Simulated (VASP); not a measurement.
# Fe (Pm-3n) in VASP: notebook

Fe is run at these levels: r2SCAN; tasks: single point.

Program: VASP 6.6.1. These are calculated values, not measurements. Logs are shortened: lines on timing, memory, paths and dates and some standing lists are left out, and cuts for length are marked.

## Step 1: The cell of the first run

Symmetry: Pm-3n, No. 223, cubic system. Conventional cell: a = 4.329 Å, b = 4.329 Å, c = 4.329 Å, α = 90.00°, β = 90.00°, γ = 90.00°. Within 3.2 Å of Fe (site symmetry m-3) lie 12 Fe at 2.42 Å. Within 2.9 Å of Fe (site symmetry -4m2) lie 14 Fe at 2.16 to 2.65 Å.

## Step 2: Single point, r2SCAN

POSCAR

```
Fe
1.0
    4.3288826926      0.0000000000      0.0000000000
    0.0000000000      4.3288826926      0.0000000000
    0.0000000000      0.0000000000      4.3288826926
Fe
8
Direct
    0.0000000000      1.0000000000      0.0000000000
    0.5000000000      0.5000000000      0.5000000000
    0.2500000000      1.0000000000      0.5000000000
    0.7500000000      0.0000000000      0.5000000000
    0.5000000000      0.2500000000      0.0000000000
    0.5000000000      0.7500000000      0.0000000000
    1.0000000000      0.5000000000      0.2500000000
    1.0000000000      0.5000000000      0.7500000000
```

INCAR.step1

```
SYSTEM = Fe
ALGO     = Normal         ! electronic algorithm
EDIFF    = 1E-4           ! SCF threshold, eV
ENCUT    = 520            ! plane-wave cutoff, eV
GGA      = PE             ! functional
ISMEAR   = -1             ! smearing method
LASPH    = .True.         ! aspherical terms in the spheres
LCHARG   = .False.        ! write CHGCAR
LREAL    = .False.        ! projectors in reciprocal space
LWAVE    = .True.         ! write WAVECAR
NBANDS   = 42             ! bands
NELM     = 100            ! most SCF steps
PREC     = Accurate       ! precision mode
SIGMA    = 0.1            ! smearing width, eV
```

INCAR.step2

```
SYSTEM = Fe
ALGO     = Normal         ! electronic algorithm
EDIFF    = 1E-6           ! SCF threshold, eV
ENCUT    = 520            ! plane-wave cutoff, eV
ISIF     = 2              ! what is computed and relaxed
ISMEAR   = -1             ! smearing method
ISTART   = 1            
LASPH    = .True.         ! aspherical terms in the spheres
LCHARG   = .False.        ! write CHGCAR
LMIXTAU  = .True.       
LREAL    = .False.        ! projectors in reciprocal space
LWAVE    = .False.        ! write WAVECAR
METAGGA  = R2SCAN         ! meta-GGA
NBANDS   = 42             ! bands
NELM     = 100            ! most SCF steps
PREC     = Accurate       ! precision mode
SIGMA    = 0.1            ! smearing width, eV
```

KPOINTS

```
k-points
0
Gamma
  8 8 8
  0 0 0
```

Potentials or basis: VASP PAW PBE potentials, release 64 (Fe).

Started as:

```
$ cat potpaw_PBE.64/Fe/POTCAR > POTCAR
$ cp INCAR.step1 INCAR
$ mpirun -np 1 vasp_std > vasp.out
$ cp INCAR.step2 INCAR
$ mpirun -np 1 vasp_std > vasp.out
```

OUTCAR:

```text
SYSTEM = Fe
   EDIFF = 1E-6
   ENCUT = 520
   ISIF = 2
   ISMEAR = -1
   ISTART = 1
   LASPH = .True.
   LREAL = .False.
   METAGGA = R2SCAN
   NELM = 100
   PREC = Accurate

 ion  position               nearest neighbor table
   1  0.000  0.000  0.000-   3 2.42   4 2.42   5 2.42   6 2.42   7 2.42   8 2.42   3 2.42   4 2.42
                             7 2.42   8 2.42   5 2.42   6 2.42
   2  0.500  0.500  0.500-   3 2.42   4 2.42   5 2.42   6 2.42   7 2.42   8 2.42   5 2.42   6 2.42
                             3 2.42   4 2.42   7 2.42   8 2.42
   3  0.250  0.000  0.500-   4 2.16   4 2.16   1 2.42   1 2.42   2 2.42   2 2.42   8 2.65   5 2.65
                             5 2.65   6 2.65   6 2.65   7 2.65   8 2.65   7 2.65
   4  0.750  0.000  0.500-   3 2.16   3 2.16   1 2.42   1 2.42   2 2.42   2 2.42   8 2.65   5 2.65
                             5 2.65   6 2.65   6 2.65   7 2.65   8 2.65   7 2.65
   5  0.500  0.250  0.000-   6 2.16   6 2.16   1 2.42   2 2.42   2 2.42   1 2.42   8 2.65   4 2.65
                             3 2.65   4 2.65   3 2.65   7 2.65   7 2.65   8 2.65
   6  0.500  0.750  0.000-   5 2.16   5 2.16   1 2.42   2 2.42   2 2.42   1 2.42   8 2.65   4 2.65
                             3 2.65   4 2.65   3 2.65   7 2.65   7 2.65   8 2.65
   7  0.000  0.500  0.250-   8 2.16   8 2.16   1 2.42   2 2.42   1 2.42   2 2.42   3 2.65   4 2.65
                             5 2.65   3 2.65   4 2.65   6 2.65   5 2.65   6 2.65
   8  0.000  0.500  0.750-   7 2.16   7 2.16   1 2.42   2 2.42   1 2.42   2 2.42   3 2.65   4 2.65
                             5 2.65   3 2.65   4 2.65   6 2.65   5 2.65   6 2.65

  LATTYP: Found a simple cubic cell.
 ALAT       =     4.3288826926

  Lattice vectors:

 A1 = (   4.3288826926,   0.0000000000,   0.0000000000)
 A2 = (   0.0000000000,   4.3288826926,   0.0000000000)
 A3 = (   0.0000000000,   0.0000000000,   4.3288826926)

Analysis of symmetry for initial positions (statically):
=====================================================================
 Subroutine PRICEL returns:
 Original cell was already a primitive cell.

 Routine SETGRP: Setting up the symmetry group for a
 simple cubic supercell.

 Subroutine GETGRP returns: Found 48 space group operations
 (whereof 24 operations were pure point group operations)
 out of a pool of 48 trial point group operations.

The static configuration has the point symmetry T_h .
 The point group associated with its full space group is O_h .

Analysis of symmetry for dynamics (positions and initial velocities):
=====================================================================
 Subroutine PRICEL returns:
 Original cell was already a primitive cell.

 Routine SETGRP: Setting up the symmetry group for a
 simple cubic supercell.

 Subroutine GETGRP returns: Found 48 space group operations
 (whereof 24 operations were pure point group operations)
 out of a pool of 48 trial point group operations.

The dynamic configuration has the point symmetry T_h .
 The point group associated with its full space group is O_h .

 Subroutine INISYM returns: Found 48 space group operations
 (whereof 24 operations are pure point group operations),
 and found     1 'primitive' translations

----------------------------------------------------------------------------------------

                                     Primitive cell

  volume of cell :      81.1199

  direct lattice vectors                    reciprocal lattice vectors
     4.328882693  0.000000000  0.000000000     0.231006491  0.000000000  0.000000000
     0.000000000  4.328882693  0.000000000     0.000000000  0.231006491  0.000000000
     0.000000000  0.000000000  4.328882693     0.000000000  0.000000000  0.231006491

  length of vectors
     4.328882693  4.328882693  4.328882693     0.231006491  0.231006491  0.231006491

  position of ions in fractional coordinates (direct lattice)
     0.000000000  0.000000000  0.000000000
     0.500000000  0.500000000  0.500000000
     0.250000000  0.000000000  0.500000000
     0.750000000  0.000000000  0.500000000
     0.500000000  0.250000000  0.000000000
     0.500000000  0.750000000  0.000000000
     0.000000000  0.500000000  0.250000000
     0.000000000  0.500000000  0.750000000

  ion indices of the primitive-cell ions
   primitive index   ion index
                 1           1
                 2           2
                 3           3
                 4           4
                 5           5
                 6           6
                 7           7
                 8           8

----------------------------------------------------------------------------------------

 KPOINTS: k-points

Automatic generation of k-mesh.
 Grid dimensions read from file:
 generate k-points for:    8    8    8

 Generating k-lattice:

  Cartesian coordinates                     Fractional coordinates (reciprocal lattice)
     0.028875811  0.000000000  0.000000000     0.125000000  0.000000000  0.000000000
     0.000000000  0.028875811  0.000000000     0.000000000  0.125000000  0.000000000
     0.000000000  0.000000000  0.028875811     0.000000000  0.000000000  0.125000000

  Length of vectors
     0.028875811  0.028875811  0.028875811

  Shift w.r.t. Gamma in fractional coordinates (k-lattice)
     0.000000000  0.000000000  0.000000000

 Subroutine IBZKPT returns following result:
 ===========================================

 Found     35 irreducible k-points:

 Following reciprocal coordinates:
            Coordinates               Weight
  0.000000  0.000000  0.000000      1.000000
  0.125000  0.000000  0.000000      6.000000
  0.250000  0.000000  0.000000      6.000000
  0.375000  0.000000  0.000000      6.000000
  0.500000  0.000000  0.000000      3.000000
  0.125000  0.125000  0.000000     12.000000
[... 16 lines left out ...]
  0.375000  0.375000  0.125000     24.000000
  0.500000  0.375000  0.125000     24.000000
 [... further k-points ...]
   k-points           NKPTS =     35   k-points in BZ     NKDIM =     35   number of bands    NBANDS=     42
   number of dos      NEDOS =    301   number of ions     NIONS =      8
   total plane-waves  NPLWV =  32768
   dimension x,y,z NGX =    32 NGY =   32 NGZ =   32
   dimension x,y,z NGXF=    64 NGYF=   64 NGZF=   64
   ions per type =               8
   NGX,Y,Z   is equivalent  to a cutoff of  12.29, 12.29, 12.29 a.u.
   NGXF,Y,Z  is equivalent  to a cutoff of  24.58, 24.58, 24.58 a.u.
 SYSTEM =  Fe
   PREC   = accura    normal or accurate (medium, high low for compatibility)
   ISTART =      1    job   : 0-new  1-cont  2-samecut
   ICHARG =      0    charge: 1-file 2-atom 10-const
   ISPIN  =      1    spin polarized calculation?
   LNONCOLLINEAR =      F non collinear calculations
   LSORBIT =      F    spin-orbit coupling
   LASPH  =      T    aspherical Exc in radial PAW
   ENCUT  =  520.0 eV  38.22 Ry    6.18 a.u.   8.05  8.05  8.05*2*pi/ulx,y,z
   NELM   =    100;   NELMIN=  2; NELMDL=  0     # of ELM steps
   EDIFF  = 0.1E-05   stopping-criterion for ELM
   LREAL  =      F    real-space projection
   EDIFFG = 0.1E-04   stopping-criterion for IOM
   NSW    =      0    number of steps for IOM
   IBRION =     -1    ionic relax: 0-MD 1-quasi-New 2-CG
   NFREE  =      0    steps in history (QN), initial steepest desc. (CG)
   ISIF   =      2    stress and relaxation
   ISYM   =      2    0-nonsym 1-usesym 2-fastsym
   POTIM  = 0.5000    time-step for ionic-motion
   TEBEG  =    0.0;   TEEND  =   0.0 temperature during run
   PSTRESS=    0.0 pullay stress
   NELECT =      64.0000    total number of electrons
   NUPDOWN=      -1.0000    fix difference up-down
   EMIN   =  10.00;   EMAX   =-10.00  energy-range for DOS
   EFERMI =   0.00;   METHOD = LEGACY
   ISMEAR =    -1;   SIGMA  =   0.10  broadening in eV -4-tet -1-fermi 0-gaus
   EFERMI_NEDOS =   21; number of points for ismear=-14 and -15
   IALGO  =     38    algorithm
   IMIX   =      4    mixing-type and parameters
     AMIX     =   0.40;   BMIX     =  1.00
     AMIX_MAG =   1.60;   BMIX_MAG =  1.00
  volume/ion in A,a.u.               =      10.14        68.43
  Fermi-wavevector in a.u.,A,eV,Ry     =   1.512722  2.858629 31.134574  2.288327
  Thomas-Fermi vector in A             =   2.622608
   LORBIT       =      0    0 simple, 1 ext, 2 COOP (PROOUT), +10 PAW based schemes
   METAGGA = R2SCAN    functional components
   LHFCALC =     F    Hartree Fock is set to
   AEXX    =    0.0000 exact exchange contribution
   IVDW    =     0    specifies the selected vdW correction
   LEPSILON=     F    determine dielectric tensor
   LRPA    =     F    only Hartree local field effects (RPA)
 non-spin polarized calculation
  energy-cutoff  :      520.00
  volume of cell :       81.12
 maximum number of plane-waves:      2272
   NGX = 17   NGY = 17   NGZ = 17

 number of electron      63.9999978 magnetization

 Free energy of the ion-electron system (eV)
  ---------------------------------------------------
  ext. energy  EPLUGINS =         0.00000000
  ---------------------------------------------------
  free energy    TOTEN  =      -107.93399576 eV

  energy without entropy =     -107.39487944  energy(sigma->0) =     -107.66443760

 E-fermi :   6.9732     XC(G=0): -15.0481

 val. band max:        6.9730620564   @ k =   0.3750   0.2500   0.1250
 cond. band min:       6.9792938681   @ k =   0.2500   0.0000   0.0000
 fundamental gap:      0.0062318117
 Fermi energy:         6.9731993539

 k-point     1 :       0.0000    0.0000    0.0000
  band No.  band energies     occupation
      1      -2.5935      2.00000
      2       1.6523      2.00000
      3       1.6523      2.00000
      4       2.5199      2.00000
      5       2.7180      2.00000
      6       2.7180      2.00000
[... 34 lines left out ...]
     41       7.9031      0.00018
     42       9.5248      0.00000

 k-point     2 :       0.1250    0.0000    0.0000
  band No.  band energies     occupation
      1      -2.4462      2.00000
      2       1.5605      2.00000
      3       1.7539      2.00000
      4       2.2094      2.00000
      5       2.6892      2.00000
      6       2.6892      2.00000
[... 34 lines left out ...]
     41       7.9055      0.00018
     42       8.8272      0.00000

 k-point     3 :       0.2500    0.0000    0.0000
  band No.  band energies     occupation
      1      -2.0143      2.00000
      2       1.2410      2.00000
      3       1.8337      2.00000
      4       1.9632      2.00000
      5       2.6379      2.00000
      6       2.6379      2.00000
[... 34 lines left out ...]
     41       7.8342      0.00036
     42       7.9079      0.00017

 k-point     4 :       0.3750    0.0000    0.0000
  band No.  band energies     occupation
      1      -1.3303      2.00000
      2       0.4871      2.00000
      3       1.6938      2.00000
      4       1.9629      2.00000
      5       2.6206      2.00000
      6       2.6206      2.00000
[... 844 lines left out ...]
     41       7.8686      0.00026
     42       8.1136      0.00002

 k-point    23 :       0.3750    0.3750    0.1250
  band No.  band energies     occupation
      1      -0.0892      2.00000
      2       1.2645      2.00000
      3       1.3877      2.00000
      4       1.9741      2.00000
      5       2.1672      2.00000
      6       2.2104      2.00000
[... 34 lines left out ...]
     41       7.8918      0.00020
     42       7.9914      0.00008

 k-point    24 :       0.5000    0.3750    0.1250
  band No.  band energies     occupation
      1       0.6113      2.00000
      2       0.6462      2.00000
      3       1.6251      2.00000
      4       1.7868      2.00000
      5       2.1492      2.00000
      6       2.2445      2.00000
[... 34 lines left out ...]
     41       7.8379      0.00035
     42       8.1128      0.00002

 [... further k-points ...]
[... 5 lines left out ...]
  --------------------------------------------------------------------------------------
  -------------------------------------------------------------------------------------
  Total        0.1650325      0.1650325      0.1650325     -0.0000000      0.0000000      0.0000000
  in kB        3.2595114      3.2595114      3.2595114     -0.0000000      0.0000000      0.0000000
  external PRESSURE =       3.2595114 kB  Pullay stress =       0.0000000 kB

 VOLUME and BASIS-vectors are now :
 -----------------------------------------------------------------------------
  energy-cutoff  :      520.00
  volume of cell :       81.12
      direct lattice vectors                 reciprocal lattice vectors
     4.328882693  0.000000000  0.000000000     0.231006491  0.000000000  0.000000000
     0.000000000  4.328882693  0.000000000     0.000000000  0.231006491  0.000000000
     0.000000000  0.000000000  4.328882693     0.000000000  0.000000000  0.231006491

 POSITION                                       TOTAL-FORCE (eV/Angst)
 -----------------------------------------------------------------------------------
      0.00000      0.00000      0.00000         0.000000      0.000000     -0.000000
      2.16444      2.16444      2.16444         0.000000      0.000000     -0.000000
      1.08222      0.00000      2.16444         0.000000     -0.000000      0.000000
      3.24666      0.00000      2.16444        -0.000000     -0.000000     -0.000000
      2.16444      1.08222      0.00000        -0.000000     -0.000000      0.000000
      2.16444      3.24666      0.00000        -0.000000      0.000000     -0.000000
      0.00000      2.16444      1.08222         0.000000      0.000000     -0.000000
      0.00000      2.16444      3.24666        -0.000000     -0.000000     -0.000000
 -----------------------------------------------------------------------------------
    total drift:                                0.000000     -0.000000      0.000000

  FREE ENERGIE OF THE ION-ELECTRON SYSTEM (eV)
  ---------------------------------------------------
  free  energy   TOTEN  =      -107.9339957620 eV

  energy  without entropy=     -107.3948794365  energy(sigma->0) =     -107.66443760
```

Run time: 2.8 min. Hardware: 1 thread of AMD EPYC 9R45 (Zen 5), shared host; peak memory 0.2 GiB.

Results:

```
Free energy            : -107.9340 eV
Pressure               : 0.3 GPa
Band gap on the k mesh : zero (bands 32 and 33 overlap by 0.55 eV)
```

Caveat: the PAW data sets were made with another functional, which shifts forces and pressure a little; the run has no spin polarisation. Spin polarisation is off, so any magnetic state and its effect on volume and gap are missing.

## Step 3: Single point, r2SCAN, collinear spin, ferromagnetic start

This run uses another cell than the first one, of 11.99 Å³/atom.

POSCAR

```
Fe
1.0
    4.5771071785      0.0000000000      0.0000000000
    0.0000000000      4.5771071785      0.0000000000
    0.0000000000      0.0000000000      4.5771071785
Fe
8
Direct
    0.0000000000      0.0000000000      0.0000000000
    0.5000000000      0.5000000000      0.5000000000
    0.2500000000      1.0000000000      0.5000000000
    0.7500000000      1.0000000000      0.5000000000
    0.5000000000      0.2500000000      0.0000000000
    0.5000000000      0.7500000000      0.0000000000
    0.0000000000      0.5000000000      0.2500000000
    0.0000000000      0.5000000000      0.7500000000
```

INCAR.step1

```
  PREC = Accurate
  ENCUT = 520
  ISMEAR = -1
  SIGMA = 0.05
  LREAL = F
  LASPH = T
  NELM = 150
  ISPIN = 2
  MAGMOM = 2.857 2.857 2.789 2.789 2.789 2.789 2.789 2.789
  LMAXMIX = 4
  NBANDS = 46
  GGA = PE
  ALGO = Normal
  EDIFF = 1E-4
  LWAVE = T
  LCHARG = F
```

INCAR.step2

```
  PREC = Accurate
  ENCUT = 520
  EDIFF = 1E-6
  ISMEAR = -1
  SIGMA = 0.05
  LREAL = F
  LASPH = T
  NELM = 150
  ALGO = Normal
  ISIF = 2
  LWAVE = F
  LCHARG = F
  ISPIN = 2
  MAGMOM = 2.857 2.857 2.789 2.789 2.789 2.789 2.789 2.789
  LORBIT = 11
  LMAXMIX = 4
  METAGGA = R2SCAN
  LMIXTAU = T
  NBANDS = 46
  ISTART = 1
```

KPOINTS

```
regular mesh
0
Gamma
  7 7 7
```

Potentials or basis: VASP PAW PBE potentials, release 64 (Fe).

Started as:

```
$ cat potpaw_PBE.64/Fe/POTCAR > POTCAR
$ cp INCAR.step1 INCAR
$ mpirun -np 1 vasp_std > vasp.out
$ cp INCAR.step2 INCAR
$ mpirun -np 1 vasp_std > vasp.out
```

Wall time 6.2 min (1 thread of AMD EPYC 9R45 (Zen 5), shared host); peak memory 0.29 GiB.

It converged, with:

```yaml
Free_energy: -114.2654 eV
Pressure: -0.5 GPa
Net_moment: 21.41 μB per cell
Site_moments: Fe +2.77, +2.72 (each value once) μB
Valence_electrons_inside_the_program's_atomic_spheres: Fe 7.19
```

Levels at points of the mesh, in eV from the Fermi level:
Spin up:
```
           k point  band 39  band 40  band 41  band 42  band 43  band 44  band 45  band 46
(0.00, 0.00, 0.00)    -1.26    -1.26    -1.26     1.06     1.06     1.06     2.72     2.72
```
Spin down:
```csv
k point,band 20,band 21,band 22,band 23,band 24,band 25
"(0.00, 0.00, 0.00)",-0.40,-0.14,-0.14,0.77,0.77,0.77
```

Caveat: the PAW data sets were made with another functional, which shifts forces and pressure a little.
